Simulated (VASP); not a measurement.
# SnO2 in VASP: settings compared

Aim: see how the results for SnO2 move with the level of theory and the settings. Levels: PBE, r2SCAN. Tasks: single point.

Everything below comes from runs of VASP 6.6.1. Logs are shortened: lines on timing, memory, paths and dates and some standing lists are left out, and cuts for length are marked.

## Step 1: The cell of the first run

The cell holds a slab with vacuum, 3 atoms: a = 3.062 Å, b = 3.062 Å, c = 28.886 Å, α = 90.00°, β = 90.00°, γ = 120.00°.

## Step 2: Single point, PBE

File INCAR:

```
PREC     = Accurate       # precision mode
ENCUT    = 520            # plane-wave cutoff, eV
EDIFF    = 1E-7           # SCF threshold, eV
ISMEAR   = 0              # smearing method
SIGMA    = 0.01           # smearing width, eV
LREAL    = False          # projectors in reciprocal space
LASPH    = True           # aspherical terms in the spheres
NELM     = 80             # most SCF steps
ALGO     = Normal         # electronic algorithm
ISIF     = 2              # what is computed and relaxed
LWAVE    = False          # write WAVECAR
LCHARG   = True           # write CHGCAR
LDIPOL   = True         
IDIPOL   = 3            
DIPOL    = 0.5 0.5 0.312
GGA      = PE             # functional
LELF     = True           # ELF
LVHAR    = True         
LVACPOTAV= True         
NBANDS   = 20             # bands
```

File KPOINTS:

```
Automatic mesh
0
Gamma
  12 12 1
```

File POSCAR:

```
SnO2
1.0
    3.0620985284      0.0000000000      0.0000000000
   -1.5310492642      2.6518551145      0.0000000000
    0.0000000000      0.0000000000     28.8864204808
Sn O
1 2
Direct
    0.3333333333      0.6666666667      0.3115650832
    0.6666666667      0.3333333333      0.3533667819
    0.6666666667      0.3333333333      0.2697633845
```

Potentials or basis: VASP PAW PBE potentials, release 64 (Sn_d, O).

Started as:

```
cat potpaw_PBE.64/Sn_d/POTCAR potpaw_PBE.64/O/POTCAR > POTCAR
mpirun -np 1 vasp_std > vasp.out
```

OUTCAR:

```text
PREC = Accurate
   ENCUT = 520
   EDIFF = 1E-7
   ISMEAR = 0
   LREAL = False
   LASPH = True
   NELM = 80
   ISIF = 2
   GGA = PE

 ion  position               nearest neighbor table
   1  0.333  0.667  0.312-   2 2.14   3 2.14   2 2.14   3 2.14   2 2.14   3 2.14
   2  0.667  0.333  0.353-   1 2.14   1 2.14   1 2.14
   3  0.667  0.333  0.270-   1 2.14   1 2.14   1 2.14

  LATTYP: Found a hexagonal cell.
 ALAT       =     3.0620985284
 C/A-ratio  =     9.4335372337

  Lattice vectors:

 A1 = (   3.0620985284,   0.0000000000,   0.0000000000)
 A2 = (  -1.5310492642,   2.6518551145,   0.0000000000)
 A3 = (   0.0000000000,   0.0000000000,  28.8864204808)

Analysis of symmetry for initial positions (statically):
=====================================================================
 Subroutine PRICEL returns:
 Original cell was already a primitive cell.

 Routine SETGRP: Setting up the symmetry group for a
 hexagonal supercell.

 Subroutine GETGRP returns: Found 12 space group operations
 (whereof  6 operations were pure point group operations)
 out of a pool of 24 trial point group operations.

The static configuration has the point symmetry C_3v.
 The point group associated with its full space group is D_3h.

Analysis of symmetry for dynamics (positions and initial velocities):
=====================================================================
 Subroutine PRICEL returns:
 Original cell was already a primitive cell.

 Routine SETGRP: Setting up the symmetry group for a
 hexagonal supercell.

 Subroutine GETGRP returns: Found 12 space group operations
 (whereof  6 operations were pure point group operations)
 out of a pool of 24 trial point group operations.

The dynamic configuration has the point symmetry C_3v.
 The point group associated with its full space group is D_3h.

 Subroutine INISYM returns: Found 12 space group operations
 (whereof  6 operations are pure point group operations),
 and found     1 'primitive' translations

----------------------------------------------------------------------------------------

                                     Primitive cell

  volume of cell :     234.5647

  direct lattice vectors                    reciprocal lattice vectors
     3.062098528  0.000000000  0.000000000     0.326573424  0.188547254  0.000000000
    -1.531049264  2.651855114  0.000000000     0.000000000  0.377094508  0.000000000
     0.000000000  0.000000000 28.886420481     0.000000000  0.000000000  0.034618343
[... 83 lines left out ...]
   NSW    =      0    number of steps for IOM
   IBRION =     -1    ionic relax: 0-MD 1-quasi-New 2-CG
   NFREE  =      0    steps in history (QN), initial steepest desc. (CG)
   ISIF   =      2    stress and relaxation
   ISYM   =      2    0-nonsym 1-usesym 2-fastsym
   POTIM  = 0.5000    time-step for ionic-motion
   TEBEG  =    0.0;   TEEND  =   0.0 temperature during run
   PSTRESS=    0.0 pullay stress
   NELECT =      26.0000    total number of electrons
   NUPDOWN=      -1.0000    fix difference up-down
   EMIN   =  10.00;   EMAX   =-10.00  energy-range for DOS
   EFERMI =   0.00;   METHOD = LEGACY
   ISMEAR =     0;   SIGMA  =   0.01  broadening in eV -4-tet -1-fermi 0-gaus
   EFERMI_NEDOS =   21; number of points for ismear=-14 and -15
   IALGO  =     38    algorithm
   IMIX   =      4    mixing-type and parameters
     AMIX     =   0.40;   BMIX     =  1.00
     AMIX_MAG =   1.60;   BMIX_MAG =  1.00
  volume/ion in A,a.u.               =      78.19       527.64
  Fermi-wavevector in a.u.,A,eV,Ry     =   0.786403  1.486086  8.414242  0.618429
  Thomas-Fermi vector in A             =   1.890934
   LORBIT       =      0    0 simple, 1 ext, 2 COOP (PROOUT), +10 PAW based schemes
   GGA     = PE    functional components
   LHFCALC =     F    Hartree Fock is set to
   AEXX    =    0.0000 exact exchange contribution
   IVDW    =     0    specifies the selected vdW correction
   LEPSILON=     F    determine dielectric tensor
   LRPA    =     F    only Hartree local field effects (RPA)
 non-spin polarized calculation
 Gauss-broadening in eV      SIGMA  =   0.01
  energy-cutoff  :      520.00
  volume of cell :      234.56
 maximum number of plane-waves:      6346
 NGX is ok and might be reduce to    24
   NGX = 11   NGY = 11   NGZ =107

 dipolmoment           0.000000      0.000000      0.000003 electrons x Angstroem

 number of electron      26.0000001 magnetization

 dipolmoment           0.000000      0.000000     -0.000002 electrons x Angstroem

 Free energy of the ion-electron system (eV)
  ---------------------------------------------------
  ext. energy  EPLUGINS =         0.00000000
  ---------------------------------------------------
  free energy    TOTEN  =       -16.68422062 eV

  energy without entropy =      -16.68422062  energy(sigma->0) =      -16.68422062

 E-fermi :  -6.1254     XC(G=0):  -2.1270

 val. band max:       -6.1788948799   @ k =   0.3333   0.3333   0.0000
 cond. band min:      -5.5421741265   @ k =   0.0000   0.0000   0.0000
 fundamental gap:      0.6367207534
 Fermi energy:        -6.1253585244

 k-point     1 :       0.0000    0.0000    0.0000
  band No.  band energies     occupation
      1     -26.9778      2.00000
      2     -26.9778      2.00000
      3     -26.9367      2.00000
      4     -26.6259      2.00000
      5     -26.6259      2.00000
      6     -24.9797      2.00000
[... 426 lines left out ...]
     19       6.9509      0.00000
     20       7.4330      0.00000

------------------------ aborting loop because EDIFF is reached ----------------------------------------

  FORCE on cell =-STRESS in cart. coord.  units (eV):
  Direction    XX          YY          ZZ          XY          YZ          ZX
  --------------------------------------------------------------------------------------
  -------------------------------------------------------------------------------------
  Total        1.8231940      1.8231940      1.6822341      0.0000000      0.0000000      0.0000000
  in kB       12.4531948     12.4531948     11.4903782      0.0000000      0.0000000      0.0000000
  external PRESSURE =      12.1322559 kB  Pullay stress =       0.0000000 kB

 VOLUME and BASIS-vectors are now :
 -----------------------------------------------------------------------------
  energy-cutoff  :      520.00
  volume of cell :      234.56
      direct lattice vectors                 reciprocal lattice vectors
     3.062098528  0.000000000  0.000000000     0.326573424  0.188547254  0.000000000
    -1.531049264  2.651855114  0.000000000     0.000000000  0.377094508  0.000000000
     0.000000000  0.000000000 28.886420481     0.000000000  0.000000000  0.034618343

 POSITION                                       TOTAL-FORCE (eV/Angst)
 -----------------------------------------------------------------------------------
     -0.00000      1.76790      9.00000        -0.000000      0.000000      0.000000
      1.53105      0.88395     10.20750         0.000000     -0.000000      0.719602
      1.53105      0.88395      7.79250         0.000000     -0.000000     -0.719602
 -----------------------------------------------------------------------------------
    total drift:                               -0.000001      0.000000     -0.000045

  FREE ENERGIE OF THE ION-ELECTRON SYSTEM (eV)
  ---------------------------------------------------
  free  energy   TOTEN  =       -16.6842206226 eV

  energy  without entropy=      -16.6842206226  energy(sigma->0) =      -16.68422062

 vacuum level on the upper side and lower side of the slab         2.242         2.242
```

It took 65 s on 1 thread of Intel Xeon 6975P-C (Granite Rapids), shared host; peak memory 0.36 GiB.

Results:

* Free energy: -16.6842 eV
* Largest force: 0.720 eV/Å
* Band gap on the k mesh: 0.64 eV (least direct gap 1.36 eV)

Forces on the atoms (eV/Å):
```
Sn   0.000  0.000  0.000
O    0.000  0.000  0.720
O    0.000  0.000 -0.720
```

Caveat: spin-orbit coupling is left out, which moves the levels of the heavy elements.

## Step 3: Single point, r2SCAN

POSCAR is that of step 2.

File INCAR.step1:

```
SYSTEM = SnO2
PREC = Accurate ; ENCUT = 520
ISMEAR = 0 ; SIGMA = 0.01
LREAL = .False. ; LASPH = .True.
NELM = 60 ; LDIPOL = .True.
IDIPOL = 3 ; DIPOL = 0.5 0.5 0.312
NBANDS = 20 ; GGA = PE
ALGO = Normal ; EDIFF = 1E-4
LWAVE = .True. ; LCHARG = .False.
```

File INCAR.step2:

```
SYSTEM = SnO2
PREC = Accurate ; ENCUT = 520
EDIFF = 1E-7 ; ISMEAR = 0
SIGMA = 0.01 ; LREAL = .False.
LASPH = .True. ; NELM = 60
ALGO = Normal ; ISIF = 2
LWAVE = .False. ; LCHARG = .True.
LDIPOL = .True. ; IDIPOL = 3
DIPOL = 0.5 0.5 0.312 ; METAGGA = R2SCAN
LMIXTAU = .True. ; LELF = .True.
LVHAR = .True. ; LVACPOTAV = .True.
NBANDS = 20 ; ISTART = 1
```

File KPOINTS:

```
Automatic mesh
0
Gamma
  12 12 1
  0 0 0
```

Potentials or basis: VASP PAW PBE potentials, release 64 (Sn_d, O).

Started as:

```
cat potpaw_PBE.64/Sn_d/POTCAR potpaw_PBE.64/O/POTCAR > POTCAR
cp INCAR.step1 INCAR
mpirun -np 1 vasp_std > vasp.out
cp INCAR.step2 INCAR
mpirun -np 1 vasp_std > vasp.out
```

It took 4.1 min on 1 thread of Intel Xeon 6975P-C (Granite Rapids), shared host; peak memory 0.42 GiB.

Results (log left out):

```
Free energy                            : -39.9109 eV
Largest force                          : 0.113 eV/Å
Band gap on the k mesh                 : 1.02 eV (least direct gap 1.75 eV)
Ionisation potential of the upper face : 8.86 eV
```

Forces on the atoms (eV/Å):
```
Sn   0.000  0.000  0.000
O    0.000  0.000  0.113
O    0.000  0.000 -0.113
```

Levels at points of the mesh, in eV from the valence-band top:
```csv
k point,band 10,band 11,band 12,band 13,band 14,band 15,band 16,band 17
"(0.00, 0.00, 0.00)",-1.49,-0.89,-0.89,-0.73,1.02,6.65,8.84,9.00
"(0.50, 0.00, 0.00)",-3.62,-2.89,-1.06,-0.07,4.59,5.16,10.49,11.80
```

Caveat: the PAW data sets were made with another functional, which shifts forces and pressure a little; spin-orbit coupling is left out, which moves the levels of the heavy elements.
